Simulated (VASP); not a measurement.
# NaAl8 in VASP: single point with LDA

Aim: the single point of NaAl8 with LDA.

Program: VASP 6.6.1. These are calculated values, not measurements. Logs are shortened: lines on timing, memory, paths and dates and some standing lists are left out, and cuts for length are marked.

## Step 1: The cell of the first run

The cell holds a slab with vacuum, 9 atoms: a = 3.984 Å, b = 3.984 Å, c = 24.975 Å, α = 90.00°, β = 90.00°, γ = 90.00°.

## Step 2: Single point, LDA

Input file INCAR:

```
SYSTEM = NaAl8
PREC = Accurate
ENCUT = 400
EDIFF = 1E-6
ISMEAR = 0
SIGMA = 0.1
LREAL = .FALSE.
LASPH = .TRUE.
NELM = 120
ALGO = Normal
ISIF = 2
LWAVE = .FALSE.
LCHARG = .FALSE.
LDIPOL = .TRUE.
IDIPOL = 3
DIPOL = 0.5 0.5 0.486
GGA = CA
NBANDS = 26
GGA_COMPAT = .FALSE.
NELMDL = -8
```

Input file KPOINTS:

```
Automatic mesh
0
G
  7 7 1
  0 0 0
```

Input file POSCAR:

```
NaAl8
1.0
    3.9836191392      0.0000000000      0.0000000000
    0.0000000000      3.9836191392      0.0000000000
    0.0000000000      0.0000000000     24.9754287088
Al Na
8 1
Direct
    0.0000000000      0.5000000000      0.3403344983
    0.5000000000      0.0000000000      0.3403344983
    0.5000000000      0.5000000000      0.4200852642
    0.0000000000      0.0000000000      0.4200852642
    0.0000000000      0.5000000000      0.5030877092
    0.5000000000      0.0000000000      0.5033062113
    0.5000000000      0.5000000000      0.5836703468
    0.0000000000      0.0000000000      0.5836703468
    0.0000000000      0.5000000000      0.6813487615
```

Potentials or basis: VASP PAW LDA potentials, release 64 (Al, Na_pv).

Started as:

```bash
> cat potpaw_LDA.64/Al/POTCAR potpaw_LDA.64/Na_pv/POTCAR > POTCAR
> mpirun -np 1 vasp_std > vasp.out
```

OUTCAR:

```text
SYSTEM = NaAl8
   PREC = Accurate
   ENCUT = 400
   EDIFF = 1E-6
   ISMEAR = 0
   LREAL = .FALSE.
   LASPH = .TRUE.
   NELM = 120
   ISIF = 2
   GGA = CA
   NELMDL = -8

 ion  position               nearest neighbor table
   1  0.000  0.500  0.340-   3 2.82   4 2.82   4 2.82   3 2.82   2 2.82   2 2.82   2 2.82   2 2.82

   2  0.500  0.000  0.340-   3 2.82   4 2.82   3 2.82   4 2.82   1 2.82   1 2.82   1 2.82   1 2.82

   3  0.500  0.500  0.420-   1 2.82   2 2.82   2 2.82   1 2.82   4 2.82   4 2.82   4 2.82   4 2.82
                             5 2.87   5 2.87   6 2.88   6 2.88
   4  0.000  0.000  0.420-   1 2.82   2 2.82   1 2.82   2 2.82   3 2.82   3 2.82   3 2.82   3 2.82
                             5 2.87   5 2.87   6 2.88   6 2.88
   5  0.000  0.500  0.503-   6 2.82   6 2.82   6 2.82   6 2.82   8 2.83   8 2.83   7 2.83   7 2.83
                             3 2.87   4 2.87   4 2.87   3 2.87
   6  0.500  0.000  0.503-   5 2.82   5 2.82   5 2.82   5 2.82   7 2.83   8 2.83   8 2.83   7 2.83
                             4 2.88   3 2.88   4 2.88   3 2.88
   7  0.500  0.500  0.584-   8 2.82   8 2.82   8 2.82   8 2.82   6 2.83   6 2.83   5 2.83   5 2.83

   8  0.000  0.000  0.584-   7 2.82   7 2.82   7 2.82   7 2.82   6 2.83   6 2.83   5 2.83   5 2.83

   9  0.000  0.500  0.681-

  LATTYP: Found a simple tetragonal cell.
 ALAT       =     3.9836191392
 C/A-ratio  =     6.2695322610

  Lattice vectors:

 A1 = (   3.9836191392,   0.0000000000,   0.0000000000)
 A2 = (   0.0000000000,   3.9836191392,   0.0000000000)
 A3 = (   0.0000000000,   0.0000000000,  24.9754287088)

Analysis of symmetry for initial positions (statically):
=====================================================================
 Subroutine PRICEL returns:
 Original cell was already a primitive cell.

 Routine SETGRP: Setting up the symmetry group for a
 simple tetragonal supercell.

 Subroutine GETGRP returns: Found  8 space group operations
 (whereof  4 operations were pure point group operations)
 out of a pool of 16 trial point group operations.

The static configuration has the point symmetry C_2v.
 The point group associated with its full space group is C_4v.

Analysis of symmetry for dynamics (positions and initial velocities):
=====================================================================
 Subroutine PRICEL returns:
 Original cell was already a primitive cell.

 Routine SETGRP: Setting up the symmetry group for a
 simple tetragonal supercell.

 Subroutine GETGRP returns: Found  8 space group operations
 (whereof  4 operations were pure point group operations)
 out of a pool of 16 trial point group operations.

The dynamic configuration has the point symmetry C_2v.
 The point group associated with its full space group is C_4v.

 Subroutine INISYM returns: Found  8 space group operations
 (whereof  4 operations are pure point group operations),
 and found     1 'primitive' translations

----------------------------------------------------------------------------------------

                                     Primitive cell

  volume of cell :     396.3406

  direct lattice vectors                    reciprocal lattice vectors
     3.983619139  0.000000000  0.000000000     0.251028014  0.000000000  0.000000000
     0.000000000  3.983619139  0.000000000     0.000000000  0.251028014  0.000000000
     0.000000000  0.000000000 24.975428709     0.000000000  0.000000000  0.040039353

  length of vectors
     3.983619139  3.983619139 24.975428709     0.251028014  0.251028014  0.040039353

  position of ions in fractional coordinates (direct lattice)
     0.000000000  0.500000000  0.340334498
     0.500000000  0.000000000  0.340334498
     0.500000000  0.500000000  0.420085264
     0.000000000  0.000000000  0.420085264
     0.000000000  0.500000000  0.503087709
     0.500000000  0.000000000  0.503306211
     0.500000000  0.500000000  0.583670347
     0.000000000  0.000000000  0.583670347
     0.000000000  0.500000000  0.681348761

  ion indices of the primitive-cell ions
   primitive index   ion index
                 1           1
                 2           2
                 3           3
                 4           4
                 5           5
                 6           6
                 7           7
                 8           8
                 9           9

----------------------------------------------------------------------------------------

 KPOINTS: Automatic mesh

Automatic generation of k-mesh.
 Grid dimensions read from file:
 generate k-points for:    7    7    1

 Generating k-lattice:

  Cartesian coordinates                     Fractional coordinates (reciprocal lattice)
     0.035861145  0.000000000  0.000000000     0.142857143  0.000000000  0.000000000
     0.000000000  0.035861145  0.000000000     0.000000000  0.142857143  0.000000000
     0.000000000  0.000000000  0.040039353     0.000000000  0.000000000  1.000000000

  Length of vectors
     0.035861145  0.035861145  0.040039353

  Shift w.r.t. Gamma in fractional coordinates (k-lattice)
     0.000000000  0.000000000  0.000000000

 Subroutine IBZKPT returns following result:
 ===========================================

 Found     10 irreducible k-points:

 Following reciprocal coordinates:
            Coordinates               Weight
  0.000000  0.000000  0.000000      1.000000
  0.142857  0.000000  0.000000      4.000000
  0.285714  0.000000  0.000000      4.000000
  0.428571  0.000000  0.000000      4.000000
  0.142857  0.142857  0.000000      4.000000
  0.285714  0.142857  0.000000      8.000000
  0.428571  0.142857  0.000000      8.000000
  0.285714  0.285714  0.000000      4.000000
  0.428571  0.285714  0.000000      8.000000
  0.428571  0.428571  0.000000      4.000000
   k-points           NKPTS =     10   k-points in BZ     NKDIM =     10   number of bands    NBANDS=     26
   number of dos      NEDOS =    301   number of ions     NIONS =      9
   total plane-waves  NPLWV = 131712
   dimension x,y,z NGX =    28 NGY =   28 NGZ =  168
   dimension x,y,z NGXF=    56 NGYF=   56 NGZF=  336
   ions per type =               8   1
   NGX,Y,Z   is equivalent  to a cutoff of  11.69, 11.69, 11.18 a.u.
   NGXF,Y,Z  is equivalent  to a cutoff of  23.37, 23.37, 22.37 a.u.
 SYSTEM =  NaAl8
   PREC   = accura    normal or accurate (medium, high low for compatibility)
   ISTART =      0    job   : 0-new  1-cont  2-samecut
   ICHARG =      2    charge: 1-file 2-atom 10-const
   ISPIN  =      1    spin polarized calculation?
   LNONCOLLINEAR =      F non collinear calculations
   LSORBIT =      F    spin-orbit coupling
   LASPH  =      T    aspherical Exc in radial PAW
   ENCUT  =  400.0 eV  29.40 Ry    5.42 a.u.   6.50  6.50 40.73*2*pi/ulx,y,z
   NELM   =    120;   NELMIN=  2; NELMDL= -8     # of ELM steps
   EDIFF  = 0.1E-05   stopping-criterion for ELM
   LREAL  =      F    real-space projection
   EDIFFG = 0.1E-04   stopping-criterion for IOM
   NSW    =      0    number of steps for IOM
   IBRION =     -1    ionic relax: 0-MD 1-quasi-New 2-CG
   NFREE  =      0    steps in history (QN), initial steepest desc. (CG)
   ISIF   =      2    stress and relaxation
   ISYM   =      2    0-nonsym 1-usesym 2-fastsym
   POTIM  = 0.5000    time-step for ionic-motion
   TEBEG  =    0.0;   TEEND  =   0.0 temperature during run
   PSTRESS=    0.0 pullay stress
   NELECT =      31.0000    total number of electrons
   NUPDOWN=      -1.0000    fix difference up-down
   EMIN   =  10.00;   EMAX   =-10.00  energy-range for DOS
   EFERMI =   0.00;   METHOD = LEGACY
   ISMEAR =     0;   SIGMA  =   0.10  broadening in eV -4-tet -1-fermi 0-gaus
   EFERMI_NEDOS =   21; number of points for ismear=-14 and -15
   IALGO  =     38    algorithm
   IMIX   =      4    mixing-type and parameters
     AMIX     =   0.40;   BMIX     =  1.00
     AMIX_MAG =   1.60;   BMIX_MAG =  1.00
  volume/ion in A,a.u.               =      44.04       297.18
  Fermi-wavevector in a.u.,A,eV,Ry     =   0.700120  1.323035  6.669142  0.490168
  Thomas-Fermi vector in A             =   1.784186
   LORBIT       =      0    0 simple, 1 ext, 2 COOP (PROOUT), +10 PAW based schemes
   GGA     = CA    functional components
   LHFCALC =     F    Hartree Fock is set to
   AEXX    =    0.0000 exact exchange contribution
   IVDW    =     0    specifies the selected vdW correction
   LEPSILON=     F    determine dielectric tensor
   LRPA    =     F    only Hartree local field effects (RPA)
 non-spin polarized calculation
 Gauss-broadening in eV      SIGMA  =   0.10
  energy-cutoff  :      400.00
  volume of cell :      396.34
 maximum number of plane-waves:      7273
 NGX is ok and might be reduce to    28

 dipolmoment           0.000000      0.000000      0.105823 electrons x Angstroem

 number of electron      30.9999998 magnetization

 dipolmoment           0.000000      0.000000     -0.138716 electrons x Angstroem

 Free energy of the ion-electron system (eV)
  ---------------------------------------------------
  ext. energy  EPLUGINS =         0.00000000
  ---------------------------------------------------
  free energy    TOTEN  =       -33.12151136 eV

  energy without entropy =      -33.10778760  energy(sigma->0) =      -33.11464948

 E-fermi :   0.5075     XC(G=0):  -4.8447

 val. band max:        0.4037247718   @ k =   0.2857   0.0000   0.0000
 cond. band min:       0.5864177690   @ k =   0.4286   0.2857   0.0000
 fundamental gap:      0.1826929972
 Fermi energy:         0.5074961670

 k-point     1 :       0.0000    0.0000    0.0000
  band No.  band energies     occupation
      1     -24.5576      2.00000
      2     -24.5427      2.00000
      3     -24.5427      2.00000
      4     -10.3139      2.00000
      5      -9.0295      2.00000
      6      -6.8537      2.00000
[... 18 lines left out ...]
     25       3.8033      0.00000
     26       4.0198      0.00000

 k-point     2 :       0.1429    0.0000    0.0000
  band No.  band energies     occupation
      1     -24.5574      2.00000
      2     -24.5445      2.00000
      3     -24.5425      2.00000
      4     -10.1247      2.00000
      5      -8.8417      2.00000
      6      -6.6680      2.00000
[... 18 lines left out ...]
     25       4.0455      0.00000
     26       4.2044      0.00000

 k-point     3 :       0.2857    0.0000    0.0000
  band No.  band energies     occupation
      1     -24.5569      2.00000
      2     -24.5486      2.00000
      3     -24.5422      2.00000
      4      -9.5585      2.00000
      5      -8.2802      2.00000
      6      -6.1124      2.00000
[... 18 lines left out ...]
     25       4.0930      0.00000
     26       4.4817      0.00000

 k-point     4 :       0.4286    0.0000    0.0000
  band No.  band energies     occupation
      1     -24.5566      2.00000
      2     -24.5519      2.00000
      3     -24.5420      2.00000
      4      -8.6202      2.00000
      5      -7.3499      2.00000
      6      -7.3171      2.00000
[... 18 lines left out ...]
     25       3.6027      0.00000
     26       4.1991      0.00000
[... 90 lines left out ...]
      1     -24.5563      2.00000
      2     -24.5482      2.00000
      3     -24.5480      2.00000
      4      -8.8074      2.00000
      5      -7.5352      2.00000
      6      -5.3755      2.00000
[... 18 lines left out ...]
     25       4.7863      0.00000
     26       5.0716      0.00000

 k-point     9 :       0.4286    0.2857    0.0000
  band No.  band energies     occupation
      1     -24.5559      2.00000
      2     -24.5512      2.00000
      3     -24.5478      2.00000
      4      -7.8742      2.00000
      5      -6.6103      2.00000
      6      -6.5784      2.00000
[... 18 lines left out ...]
     25       4.1782      0.00000
     26       5.4281      0.00000

 k-point    10 :       0.4286    0.4286    0.0000
  band No.  band energies     occupation
      1     -24.5556      2.00000
      2     -24.5510      2.00000
      3     -24.5509      2.00000
      4      -6.9474      2.00000
      5      -5.6928      2.00000
      6      -5.6624      2.00000
[... 18 lines left out ...]
     25       4.5390      0.00000
     26       4.7867      0.00000

------------------------ aborting loop because EDIFF is reached ----------------------------------------

 vacuum level on the upper side and lower side of the slab       (xc-potential included)        -0.994         0.615

  FORCE on cell =-STRESS in cart. coord.  units (eV):
  Direction    XX          YY          ZZ          XY          YZ          ZX
  --------------------------------------------------------------------------------------
  -------------------------------------------------------------------------------------
  Total       -3.5596210     -3.5596210      0.4397835      0.0000000      0.0000000      0.0000000
  in kB      -14.3895020    -14.3895020      1.7777919      0.0000000      0.0000000      0.0000000
  external PRESSURE =      -9.0004041 kB  Pullay stress =       0.0000000 kB

 VOLUME and BASIS-vectors are now :
 -----------------------------------------------------------------------------
  energy-cutoff  :      400.00
  volume of cell :      396.34
      direct lattice vectors                 reciprocal lattice vectors
     3.983619139  0.000000000  0.000000000     0.251028014  0.000000000  0.000000000
     0.000000000  3.983619139  0.000000000     0.000000000  0.251028014  0.000000000
     0.000000000  0.000000000 24.975428709     0.000000000  0.000000000  0.040039353

 POSITION                                       TOTAL-FORCE (eV/Angst)
 -----------------------------------------------------------------------------------
      0.00000      1.99181      8.50000         0.000000      0.000000     -0.123630
      1.99181      0.00000      8.50000         0.000000      0.000000     -0.124774
      1.99181      1.99181     10.49181         0.000000      0.000000      0.121554
      0.00000      0.00000     10.49181         0.000000      0.000000      0.121554
      0.00000      1.99181     12.56483         0.000000      0.000000     -0.004034
      1.99181      0.00000     12.57029         0.000000      0.000000     -0.001279
      1.99181      1.99181     14.57742         0.000000      0.000000      0.012096
      0.00000      0.00000     14.57742         0.000000      0.000000      0.012096
      0.00000      1.99181     17.01698         0.000000      0.000000     -0.013584
 -----------------------------------------------------------------------------------
    total drift:                               -0.000000      0.000000      0.000990

  FREE ENERGIE OF THE ION-ELECTRON SYSTEM (eV)
  ---------------------------------------------------
  free  energy   TOTEN  =       -33.1215113591 eV

  energy  without entropy=      -33.1077875979  energy(sigma->0) =      -33.11464948

 vacuum level on the upper side and lower side of the slab         3.178         4.838
```

Wall time 2.4 min (1 thread of Intel Xeon 8481C, shared host); peak memory 0.29 GiB.

Results:

| Property | Result |
| --- | --- |
| Free energy | -33.1215 eV |
| Largest force | 0.125 eV/Å |
| Band gap on the k mesh | zero (an odd number of electrons rules out a gap without spin polarisation) |

Forces in eV/Å, atoms in the order of the input:
```
Al   0.000  0.000 -0.124
Al   0.000  0.000 -0.125
Al   0.000  0.000  0.122
Al   0.000  0.000  0.122
Al   0.000  0.000 -0.004
Al   0.000  0.000 -0.001
Al   0.000  0.000  0.012
Al   0.000  0.000  0.012
Na   0.000  0.000 -0.014
```

The gap in the log of VASP goes by the Fermi energy; the results here count the filled bands.